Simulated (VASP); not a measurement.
Input of a VASP 6.6.1 run:

INCAR

```
PREC = Accurate
ENCUT = 500
EDIFF = 1E-6
ISMEAR = 0
SIGMA = 0.05
LREAL = False
LASPH = True
NELM = 120
ALGO = Normal
ISIF = 2
LWAVE = False
LCHARG = False
GGA = PS
NBANDS = 14
GGA_COMPAT = False
```

The input KPOINTS:

```
regular mesh
0
Gamma
  6 6 4
```

File POSCAR:

```
RaB
1.0
    4.5979265816      0.0000000000      0.0000000000
   -2.2989632908      3.9819212244      0.0000000000
    0.0000000000      0.0000000000      4.2136306538
Ra B
1 1
Direct
    0.0000000000      0.0000000000      0.0000000000
    0.6666666667      0.3333333333      0.5000000000
```

Potentials or basis: VASP PAW PBE potentials, release 64 (Ra_sv, B).

Launch:

```sh
$ cat potpaw_PBE.64/Ra_sv/POTCAR potpaw_PBE.64/B/POTCAR > POTCAR
$ mpirun -np 1 vasp_std > vasp.out
```

Question: Estimate the band gap on the k mesh.

Answer: Zero (an odd number of electrons rules out a gap without spin polarisation).

Question: Estimate the pressure.

Answer: -4.5 GPa.

Stress tensor (GPa, compression positive):
```
-4.38  0.00  0.00
 0.00 -4.38  0.00
 0.00  0.00 -4.88
```

Caveat: the k points lie up to 0.37 Å⁻¹ apart, too coarse for converged energies and pressures of a metal; the PAW data sets were made with another functional, which shifts forces and pressure a little; spin-orbit coupling is left out, which moves the levels of the heavy elements; an odd number of electrons without spin polarisation forces a metal; a magnetic or distorted state may lie lower.

Cost: the PBEsol single point behind this (2 atoms in its input) took 20 s of wall time on one MPI rank of AMD EPYC 7R13 (Zen 3). The host was shared, so the time is rough.
